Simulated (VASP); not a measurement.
## Hf19Cl4O36: single point with PBE+D3(BJ)

The system is Hf19Cl4O36, a slab with vacuum.

```
CELL_PARAMETERS angstrom
10.77631 0.00000 0.00000
5.38815 9.33256 0.00000
0.00000 0.00000 19.89941
ATOMIC_POSITIONS crystal
Hf 0.88889 0.22222 0.16248
Hf 0.22222 0.22222 0.16248
Hf 0.55556 0.22222 0.16248
Hf 0.88889 0.55556 0.16248
Hf 0.22222 0.55556 0.16248
Hf 0.55556 0.55556 0.16248
Hf 0.88889 0.88889 0.16248
Hf 0.22222 0.88889 0.16248
Hf 0.55556 0.88889 0.16248
Hf 0.99570 0.00239 0.30505
Hf 0.33507 0.00323 0.30487
Hf 0.66724 0.99931 0.30490
Hf 0.99883 0.33479 0.30491
Hf 0.33217 0.32703 0.30441
Hf 0.67342 0.32727 0.30458
Hf 0.99929 0.66644 0.30531
Hf 0.32253 0.68885 0.30790
Hf 0.66722 0.66710 0.30505
Hf 0.45501 0.38465 0.46801
O 0.10690 0.44593 0.34073
O 0.47772 0.37924 0.36719
O 0.77917 0.44435 0.34352
O 0.10178 0.78508 0.34204
O 0.44702 0.78864 0.33929
O 0.77980 0.77458 0.34455
O 0.11024 0.11307 0.34276
O 0.44265 0.10848 0.34212
O 0.78264 0.10836 0.34216
O 0.00000 0.00000 0.19933
O 0.33333 0.00000 0.19933
O 0.66667 0.00000 0.19933
O 0.00000 0.33333 0.19933
O 0.33333 0.33333 0.19933
O 0.66667 0.33333 0.19933
O 0.00000 0.66667 0.19933
O 0.33333 0.66667 0.19933
O 0.66667 0.66667 0.19933
O 0.88761 0.22361 0.26725
O 0.22183 0.22389 0.26718
O 0.55450 0.22404 0.26639
O 0.88673 0.55735 0.26664
O 0.23944 0.54971 0.27385
O 0.54535 0.54975 0.27369
O 0.88583 0.88875 0.26678
O 0.22078 0.89056 0.26813
O 0.56047 0.88930 0.26637
O 0.77778 0.77778 0.12563
O 0.11111 0.77778 0.12563
O 0.44444 0.77778 0.12563
O 0.77778 0.11111 0.12563
O 0.11111 0.11111 0.12563
O 0.44444 0.11111 0.12563
O 0.77778 0.44444 0.12563
O 0.11111 0.44444 0.12563
O 0.44444 0.44444 0.12563
Cl 0.22810 0.41588 0.48709
Cl 0.60541 0.13114 0.47635
Cl 0.37089 0.64640 0.43975
Cl 0.55012 0.42926 0.56611
```

```yaml
Program: VASP 6.6.1
Task: single point
Functional: PBE
Dispersion: D3(BJ)
Potentials_or_basis: VASP PAW PBE potentials, release 64 (Hf_pv, O, Cl)
Cutoff: 520 eV
k_mesh: 1 × 1 × 1
Occupations: gaussian, width 0.03 eV
Spin: no spin polarisation
```

```yaml
Largest_force: 1.168 eV/Å
Band_gap_on_the_k_mesh: 4.17 eV
Dispersion_energy_per_atom: -0.154 eV
```

Forces in eV/Å, atoms in the order of the input:
```
Hf  -0.049 -0.010  0.180
Hf   0.031  0.003  0.157
Hf   0.011 -0.115  0.254
Hf  -0.029 -0.053  0.276
Hf   0.601 -0.005  1.001
Hf  -0.574  0.002  0.998
Hf  -0.151  0.191  0.328
Hf  -0.006 -0.273  0.204
Hf   0.177  0.169  0.301
Hf  -0.023 -0.003 -0.160
Hf   0.025 -0.013 -0.154
Hf  -0.002 -0.013 -0.185
Hf   0.003  0.005 -0.169
Hf  -0.012 -0.044 -0.155
Hf  -0.002 -0.040 -0.147
Hf  -0.037  0.022 -0.147
Hf  -0.004  0.074 -0.143
Hf   0.024  0.028 -0.157
Hf  -0.009 -0.028 -0.048
O   -0.011  0.004 -0.095
O    0.014 -0.046  0.026
O    0.006 -0.003 -0.095
O    0.003  0.019 -0.115
O    0.000  0.010 -0.093
O    0.002 -0.005 -0.101
O    0.004  0.011 -0.093
O   -0.022  0.005 -0.108
O    0.019  0.004 -0.110
O   -0.006 -0.002  0.306
O    0.002 -0.035  0.312
O    0.101  0.264  0.010
O    0.003 -0.011  0.217
O   -0.244  0.128  0.059
O    0.221  0.126  0.065
O    0.698 -0.461  0.665
O    0.032  0.519 -0.070
O   -0.771 -0.383  0.569
O   -0.007  0.008 -0.003
O    0.021 -0.001  0.001
O   -0.008 -0.006 -0.021
O   -0.005  0.001 -0.003
O   -0.007 -0.011  0.004
O    0.012 -0.007  0.003
O   -0.004 -0.001 -0.010
O    0.002 -0.027  0.008
O    0.015 -0.002 -0.008
O    0.009 -0.101 -0.315
O   -0.033 -0.062 -0.395
O    0.023 -0.049 -0.395
O    0.070  0.010 -0.368
O    0.008  0.012 -0.379
O   -0.072  0.018 -0.360
O   -0.041  0.043 -0.370
O    0.048  0.039 -0.372
O   -0.010  0.117 -0.426
Cl   0.087 -0.094  0.007
Cl  -0.020  0.068  0.009
Cl  -0.161  0.004 -0.050
Cl   0.048  0.001 -0.141
```

Levels at points of the mesh, in eV from the valence-band top:
| k point | band 215 | band 216 | band 217 | band 218 | band 219 | band 220 |
| --- | --- | --- | --- | --- | --- | --- |
| (0.00, 0.00, 0.00) | -0.21 | -0.13 | 0.00 | 4.17 | 4.19 | 4.26 |

It took 56 min on 1 thread of Intel Xeon 8259CL, on a shared host, peak memory 1.7 GiB.

Caveat: the k points lie up to 0.67 Å⁻¹ apart; there is no dipole correction, which matters where the two faces differ; spin-orbit coupling is left out, which moves the levels of the heavy elements.
